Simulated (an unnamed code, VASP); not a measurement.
## One calculation of Ru, two programs

```xyz
3
Lattice="2.6641 0.0000 0.0000 -1.3321 2.3072 0.0000 0.0000 0.0000 6.5294" Properties=species:S:1:pos:R:3 pbc="T T T"
Ru    0.0000    0.0000    0.0000
Ru    0.0000    1.5381    2.1765
Ru    1.3321    0.7691    4.3529
```

Alike in both runs: functional PBEsol; k mesh 18 × 18 × 7; occupations gaussian, width 0.1 eV; no spin polarisation.

The unnamed code relaxed the structure, and its values are those at the end. VASP's run is a single point on that final structure, the one shown.

```csv
,VASP,unnamed code
version,VASP 6.6.1,unnamed code
potentials or method,"VASP PAW PBE potentials, release 64 (Ru_pv)","scalar-relativistic, plane waves, PAW"
plane-wave cutoff (eV),520,420
valence electrons in the cell,42,48
```

The unnamed code gave:

| Item | Value |
| --- | --- |
| gap on the k mesh at the Fermi level (eV) | none |
| pressure (GPa) | 0.0 |

Question: Which values does VASP return?

Answer: gap on the k mesh at the Fermi level (eV): none; pressure (GPa): -0.1.

VASP's potentials were made for PBE, not for PBEsol. A gap of «none» marks a metal or a gap that the smearing closes. VASP's potentials hold 42 valence electrons a cell and the unnamed code's 48, so a difference there can come from the potentials and not from the codes.

Cost of the runs:

|  | unnamed code | VASP |
| --- | --- | --- |
| wall time | 212 s | not given |
| run on | 1 thread | 1 core |
| processor | Intel Xeon at 2.5 GHz (Skylake/Cascade Lake) | Intel Xeon 6975P-C (Granite Rapids) |
| launch command | `dft run input.yaml --threads 1 --pin off --max-ram 2560MiB --backend cpu --events-out ev --progress --plain --runs-dir out` | `mpirun -np 1 vasp_std > vasp.out` |

Each time is that of a single run on a shared host, so it is rough. The unnamed code's time covers its whole relaxation, of 6 steps. The unnamed code was a development build. These times show the scale of the cost.
